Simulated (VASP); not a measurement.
# NaAu2 in VASP: single point with PBE

Aim: the single point of NaAu2 with PBE.

Program: VASP 6.6.1. These are calculated values, not measurements. Logs are shortened: lines on timing, memory, paths and dates and some standing lists are left out, and cuts for length are marked.

### 1 The cell of the first run

The cell holds a sheet with vacuum, 3 atoms: a = 4.960 Å, b = 4.960 Å, c = 31.477 Å, α = 90.00°, β = 90.00°, γ = 120.00°.

### 2 Single point, PBE

POSCAR reads:

```
NaAu2
1.0
    4.9597634283      0.0000000031      0.0000000000
   -2.4798817168      4.2952811241      0.0000000000
    0.0000000000      0.0000000000     31.4774896000
Na Au
1 2
Direct
    0.0000000000      0.0000000000      0.2859186077
    0.6666666667      0.3333333333      0.2859455060
    0.3333333333      0.6666666667      0.2858917093
```

INCAR.step1 reads:

```
  ALGO = Normal
  DIPOL = 0.5 0.5 0.286
  EDIFF = 1E-6
  ENCUT = 520
  GGA = PE
  IDIPOL = 3
  ISIF = 2
  ISMEAR = 0
  LASPH = T
  LCHARG = T
  LDIPOL = T
  LMAXMIX = 4
  LREAL = F
  LWAVE = F
  NBANDS = 22
  NELM = 100
  PREC = Accurate
  SIGMA = 0.1
```

KPOINTS.step1 reads:

```
k-points
0
Gamma
  12 12 1
```

INCAR.step2 reads:

```
  ALGO = Normal
  DIPOL = 0.5 0.5 0.286
  EDIFF = 1E-6
  ENCUT = 520
  GGA = PE
  ICHARG = 11
  IDIPOL = 3
  ISIF = 2
  ISMEAR = -5
  LASPH = T
  LCHARG = F
  LDIPOL = T
  LMAXMIX = 4
  LORBIT = 11
  LREAL = F
  LWAVE = F
  NBANDS = 22
  NEDOS = 2001
  NELM = 100
  PREC = Accurate
  SIGMA = 0.1
```

KPOINTS.step2 reads:

```
k-points
0
Gamma
  18 18 1
```

Potentials or basis: VASP PAW PBE potentials, release 64 (Na_pv, Au).

On the command line:

```sh
> cat potpaw_PBE.64/Na_pv/POTCAR potpaw_PBE.64/Au/POTCAR > POTCAR
> cp INCAR.step1 INCAR
> cp KPOINTS.step1 KPOINTS
> mpirun -np 1 vasp_std > vasp.out
> cp INCAR.step2 INCAR
> cp KPOINTS.step2 KPOINTS
> mpirun -np 1 vasp_std > vasp.out
```

OUTCAR:

```text
EDIFF = 1E-6
   ENCUT = 520
   GGA = PE
   ICHARG = 11
   ISIF = 2
   ISMEAR = -5
   LASPH = T
   LORBIT = 11
   LREAL = F
   NELM = 100
   PREC = Accurate

 ion  position               nearest neighbor table
   1  0.000  0.000  0.286-   2 2.86   3 2.86   2 2.86   3 2.86   2 2.86   3 2.86
   2  0.667  0.333  0.286-   1 2.86   1 2.86   1 2.86   3 2.86   3 2.86   3 2.86
   3  0.333  0.667  0.286-   1 2.86   1 2.86   1 2.86   2 2.86   2 2.86   2 2.86

  LATTYP: Found a hexagonal cell.
 ALAT       =     4.9597634283
 C/A-ratio  =     6.3465707700

  Lattice vectors:

 A1 = (   4.9597634283,   0.0000000031,   0.0000000000)
 A2 = (  -2.4798817168,   4.2952811241,   0.0000000000)
 A3 = (   0.0000000000,   0.0000000000,  31.4774896000)

Analysis of symmetry for initial positions (statically):
=====================================================================
 Subroutine PRICEL returns:
 Original cell was already a primitive cell.

 Routine SETGRP: Setting up the symmetry group for a
 hexagonal supercell.

 Subroutine GETGRP returns: Found 12 space group operations
 (whereof  6 operations were pure point group operations)
 out of a pool of 24 trial point group operations.

The static configuration has the point symmetry C_3v.
 The point group associated with its full space group is D_3d.

Analysis of symmetry for dynamics (positions and initial velocities):
=====================================================================
 Subroutine PRICEL returns:
 Original cell was already a primitive cell.

 Routine SETGRP: Setting up the symmetry group for a
 hexagonal supercell.

 Subroutine GETGRP returns: Found 12 space group operations
 (whereof  6 operations were pure point group operations)
 out of a pool of 24 trial point group operations.

The dynamic configuration has the point symmetry C_3v.
 The point group associated with its full space group is D_3d.

 Subroutine INISYM returns: Found 12 space group operations
 (whereof  6 operations are pure point group operations),
 and found     1 'primitive' translations

----------------------------------------------------------------------------------------

                                     Primitive cell

  volume of cell :     670.5832

  direct lattice vectors                    reciprocal lattice vectors
     4.959763428  0.000000003  0.000000000     0.201622520  0.116406816  0.000000000
    -2.479881717  4.295281124  0.000000000    -0.000000000  0.232813632  0.000000000
     0.000000000  0.000000000 31.477489600     0.000000000  0.000000000  0.031768734

  length of vectors
     4.959763428  4.959763428 31.477489600     0.232813632  0.232813632  0.031768734

  position of ions in fractional coordinates (direct lattice)
     0.000000000  0.000000000  0.285918608
     0.666666667  0.333333333  0.285945506
     0.333333333  0.666666667  0.285891709

  ion indices of the primitive-cell ions
   primitive index   ion index
                 1           1
                 2           2
                 3           3

----------------------------------------------------------------------------------------

 KPOINTS: k-points

Automatic generation of k-mesh.
 Grid dimensions read from file:
 generate k-points for:   18   18    1

 Generating k-lattice:

  Cartesian coordinates                     Fractional coordinates (reciprocal lattice)
     0.011201251  0.006467045  0.000000000     0.055555556  0.000000000  0.000000000
    -0.000000000  0.012934091  0.000000000    -0.000000000  0.055555556  0.000000000
     0.000000000  0.000000000  0.031768734     0.000000000  0.000000000  1.000000000

  Length of vectors
     0.012934091  0.012934091  0.031768734

  Shift w.r.t. Gamma in fractional coordinates (k-lattice)
     0.000000000  0.000000000  0.000000000

 TETIRR: Found    169 inequivalent tetrahedra from     1944

 Subroutine IBZKPT returns following result:
 ===========================================

 Found     37 irreducible k-points:

 Following reciprocal coordinates:
            Coordinates               Weight
  0.000000  0.000000  0.000000      1.000000
  0.055556  0.000000  0.000000      6.000000
  0.111111  0.000000  0.000000      6.000000
  0.166667  0.000000  0.000000      6.000000
  0.222222  0.000000  0.000000      6.000000
  0.277778  0.000000  0.000000      6.000000
[... 16 lines left out ...]
  0.333333  0.111111  0.000000     12.000000
  0.388889  0.111111  0.000000     12.000000
 [... further k-points ...]
   k-points           NKPTS =     37   k-points in BZ     NKDIM =     37   number of bands    NBANDS=     22
   number of dos      NEDOS =   2001   number of ions     NIONS =      3
   total plane-waves  NPLWV = 384000
   dimension x,y,z NGX =    40 NGY =   40 NGZ =  240
   dimension x,y,z NGXF=    80 NGYF=   80 NGZF=  480
   ions per type =               1   2
   NGX,Y,Z   is equivalent  to a cutoff of  13.41, 13.41, 12.68 a.u.
   NGXF,Y,Z  is equivalent  to a cutoff of  26.82, 26.82, 25.35 a.u.
 SYSTEM =  unknown system
   PREC   = accura    normal or accurate (medium, high low for compatibility)
   ISTART =      0    job   : 0-new  1-cont  2-samecut
   ICHARG =     11    charge: 1-file 2-atom 10-const
   ISPIN  =      1    spin polarized calculation?
   LNONCOLLINEAR =      F non collinear calculations
   LSORBIT =      F    spin-orbit coupling
   LASPH  =      T    aspherical Exc in radial PAW
   ENCUT  =  520.0 eV  38.22 Ry    6.18 a.u.   9.22  9.22 58.53*2*pi/ulx,y,z
   NELM   =    100;   NELMIN=  2; NELMDL=  0     # of ELM steps
   EDIFF  = 0.1E-05   stopping-criterion for ELM
   LREAL  =      F    real-space projection
   EDIFFG = 0.1E-04   stopping-criterion for IOM
   NSW    =      0    number of steps for IOM
   IBRION =     -1    ionic relax: 0-MD 1-quasi-New 2-CG
   NFREE  =      0    steps in history (QN), initial steepest desc. (CG)
   ISIF   =      2    stress and relaxation
   ISYM   =      2    0-nonsym 1-usesym 2-fastsym
   POTIM  = 0.5000    time-step for ionic-motion
   TEBEG  =    0.0;   TEEND  =   0.0 temperature during run
   PSTRESS=    0.0 pullay stress
   NELECT =      29.0000    total number of electrons
   NUPDOWN=      -1.0000    fix difference up-down
   EMIN   =  10.00;   EMAX   =-10.00  energy-range for DOS
   EFERMI =   0.00;   METHOD = LEGACY
   ISMEAR =    -5;   SIGMA  =   0.10  broadening in eV -4-tet -1-fermi 0-gaus
   EFERMI_NEDOS =   21; number of points for ismear=-14 and -15
   IALGO  =     38    algorithm
   IMIX   =      4    mixing-type and parameters
     AMIX     =   0.40;   BMIX     =  1.00
     AMIX_MAG =   1.60;   BMIX_MAG =  1.00
  volume/ion in A,a.u.               =     223.53      1508.44
  Fermi-wavevector in a.u.,A,eV,Ry     =   0.574632  1.085897  4.492673  0.330202
  Thomas-Fermi vector in A             =   1.616400
   LORBIT       =     11    0 simple, 1 ext, 2 COOP (PROOUT), +10 PAW based schemes
   GGA     = PE    functional components
   LHFCALC =     F    Hartree Fock is set to
   AEXX    =    0.0000 exact exchange contribution
   IVDW    =     0    specifies the selected vdW correction
   LEPSILON=     F    determine dielectric tensor
   LRPA    =     F    only Hartree local field effects (RPA)
 non-spin polarized calculation
 Fermi weights with tetrahedron method with Bloechl corrections
  energy-cutoff  :      520.00
  volume of cell :      670.58
 maximum number of plane-waves:     18100
 NGX is ok and might be reduce to    40

 number of electron      29.0000008 magnetization

 dipolmoment           0.000000      0.000000     -0.000357 electrons x Angstroem

 Free energy of the ion-electron system (eV)
  ---------------------------------------------------
  ext. energy  EPLUGINS =         0.00000000
  ---------------------------------------------------
  free energy    TOTEN  =        -7.41078526 eV

  energy without entropy =       -7.41078526  energy(sigma->0) =       -7.41078526

 E-fermi :  -3.8229     XC(G=0):  -1.3645

 val. band max:       -3.8287991121   @ k =   0.2222   0.2222   0.0000
 cond. band min:      -3.5746292393   @ k =   0.2778   0.1111   0.0000
 fundamental gap:      0.2541698729
 Fermi energy:        -3.8228859405

 k-point     1 :       0.0000    0.0000    0.0000
  band No.  band energies     occupation
      1     -27.2296      2.00000
      2     -27.2042      2.00000
      3     -27.2042      2.00000
      4      -9.0727      2.00000
      5      -7.1098      2.00000
      6      -7.1097      2.00000
[... 14 lines left out ...]
     21       1.0553      0.00000
     22       1.4145      0.00000

 k-point     2 :       0.0556    0.0000    0.0000
  band No.  band energies     occupation
      1     -27.2296      2.00000
      2     -27.2043      2.00000
      3     -27.2042      2.00000
      4      -9.0473      2.00000
      5      -7.1790      2.00000
      6      -7.1770      2.00000
[... 14 lines left out ...]
     21       1.4400      0.00000
     22       1.5393      0.00000

 k-point     3 :       0.1111    0.0000    0.0000
  band No.  band energies     occupation
      1     -27.2296      2.00000
      2     -27.2045      2.00000
      3     -27.2041      2.00000
      4      -8.9728      2.00000
      5      -7.3063      2.00000
      6      -7.2875      2.00000
[... 14 lines left out ...]
     21       1.5162      0.00000
     22       1.6118      0.00000

 k-point     4 :       0.1667    0.0000    0.0000
  band No.  band energies     occupation
      1     -27.2296      2.00000
      2     -27.2048      2.00000
      3     -27.2040      2.00000
      4      -8.8540      2.00000
      5      -7.4432      2.00000
      6      -7.3931      2.00000
[... 14 lines left out ...]
     21       1.6428      0.00000
     22       1.7167      0.00000

 k-point     5 :       0.2222    0.0000    0.0000
  band No.  band energies     occupation
      1     -27.2296      2.00000
      2     -27.2052      2.00000
      3     -27.2039      2.00000
      4      -8.6996      2.00000
      5      -7.5763      2.00000
      6      -7.4855      2.00000
[... 14 lines left out ...]
     21       1.8181      0.00000
     22       1.8187      0.00000

 k-point     6 :       0.2778    0.0000    0.0000
  band No.  band energies     occupation
      1     -27.2296      2.00000
      2     -27.2056      2.00000
      3     -27.2037      2.00000
      4      -8.5234      2.00000
      5      -7.6974      2.00000
      6      -7.5622      2.00000
[... 14 lines left out ...]
     21       1.8295      0.00000
     22       2.0360      0.00000

 k-point     7 :       0.3333    0.0000    0.0000
  band No.  band energies     occupation
      1     -27.2296      2.00000
      2     -27.2060      2.00000
      3     -27.2036      2.00000
      4      -8.3454      2.00000
      5      -7.7994      2.00000
      6      -7.6225      2.00000
[... 324 lines left out ...]
      6      -7.4980      2.00000
[... 14 lines left out ...]
     21       1.8939      0.00000
     22       1.9870      0.00000

 k-point    21 :       0.2222    0.1111    0.0000
  band No.  band energies     occupation
      1     -27.2296      2.00000
      2     -27.2056      2.00000
      3     -27.2038      2.00000
      4      -8.4707      2.00000
      5      -7.7485      2.00000
      6      -7.5661      2.00000
[... 14 lines left out ...]
     21       2.1121      0.00000
     22       2.1877      0.00000

 k-point    22 :       0.2778    0.1111    0.0000
  band No.  band energies     occupation
      1     -27.2296      2.00000
      2     -27.2059      2.00000
      3     -27.2037      2.00000
      4      -8.3043      2.00000
      5      -7.8396      2.00000
      6      -7.6239      2.00000
[... 14 lines left out ...]
     21       2.1155      0.00000
     22       2.3381      0.00000

 k-point    23 :       0.3333    0.1111    0.0000
  band No.  band energies     occupation
      1     -27.2297      2.00000
      2     -27.2061      2.00000
      3     -27.2037      2.00000
      4      -8.1654      2.00000
      5      -7.9019      2.00000
      6      -7.6698      2.00000
[... 14 lines left out ...]
     21       2.2617      0.00000
     22       2.3766      0.00000

 k-point    24 :       0.3889    0.1111    0.0000
  band No.  band energies     occupation
      1     -27.2297      2.00000
      2     -27.2063      2.00000
      3     -27.2036      2.00000
      4      -8.0857      2.00000
      5      -7.9221      2.00000
      6      -7.7020      2.00000
[... 14 lines left out ...]
     21       2.6220      0.00000
     22       2.6308      0.00000

 [... further k-points ...]

------------------------ aborting loop because EDIFF is reached ----------------------------------------

 vacuum level on the upper side and lower side of the slab       (xc-potential included)        -0.007        -0.004

  FORCE on cell =-STRESS in cart. coord.  units (eV):
  Direction    XX          YY          ZZ          XY          YZ          ZX
  --------------------------------------------------------------------------------------
  -------------------------------------------------------------------------------------
  Total       -0.0132085     -0.0132085     -0.0357807     -0.0000000      0.0000000     -0.0000000
  in kB       -0.0315582     -0.0315582     -0.0854882     -0.0000000      0.0000000     -0.0000000
  external PRESSURE =      -0.0495349 kB  Pullay stress =       0.0000000 kB

 VOLUME and BASIS-vectors are now :
 -----------------------------------------------------------------------------
  energy-cutoff  :      520.00
  volume of cell :      670.58
      direct lattice vectors                 reciprocal lattice vectors
     4.959763428  0.000000003  0.000000000     0.201622520  0.116406816  0.000000000
    -2.479881717  4.295281124  0.000000000    -0.000000000  0.232813632  0.000000000
     0.000000000  0.000000000 31.477489600     0.000000000  0.000000000  0.031768734

 POSITION                                       TOTAL-FORCE (eV/Angst)
 -----------------------------------------------------------------------------------
      0.00000      0.00000      9.00000         0.000000      0.000000      0.000000
      2.47988      1.43176      9.00085        -0.000000      0.000000     -0.001910
     -0.00000      2.86352      8.99915         0.000000      0.000000      0.001910
 -----------------------------------------------------------------------------------
    total drift:                                0.000000      0.000000     -0.062082

  FREE ENERGIE OF THE ION-ELECTRON SYSTEM (eV)
  ---------------------------------------------------
  free  energy   TOTEN  =        -7.4107852600 eV

  energy  without entropy=       -7.4107852600  energy(sigma->0) =       -7.41078526

 vacuum level on the upper side and lower side of the slab         0.852         0.855

 total charge

# of ion       s       p       d       tot
------------------------------------------
    1        0.086   5.993   0.000   6.079
    2        0.673   0.133   8.820   9.627
    3        0.673   0.133   8.820   9.627
--------------------------------------------------
tot          1.431   6.260  17.641  25.332
```

Wall time 8.6 min (1 thread of Intel Xeon 6975P-C (Granite Rapids), shared host); peak memory 1 GiB.

What came out:

* Valence electrons inside the program's atomic spheres: Na 6.08; Au 9.63

Levels at points of the mesh, in eV from the Fermi level:
```tsv
k point	band 13	band 14	band 15	band 16	band 17	band 18
(0.00, 0.00, 0.00)	-2.12	-2.02	1.55	4.37	4.44	4.74
(0.50, 0.00, 0.00)	-1.95	-1.47	-1.10	2.76	3.60	4.68
```

Caveat: spin-orbit coupling is left out, which moves the levels of the heavy elements.
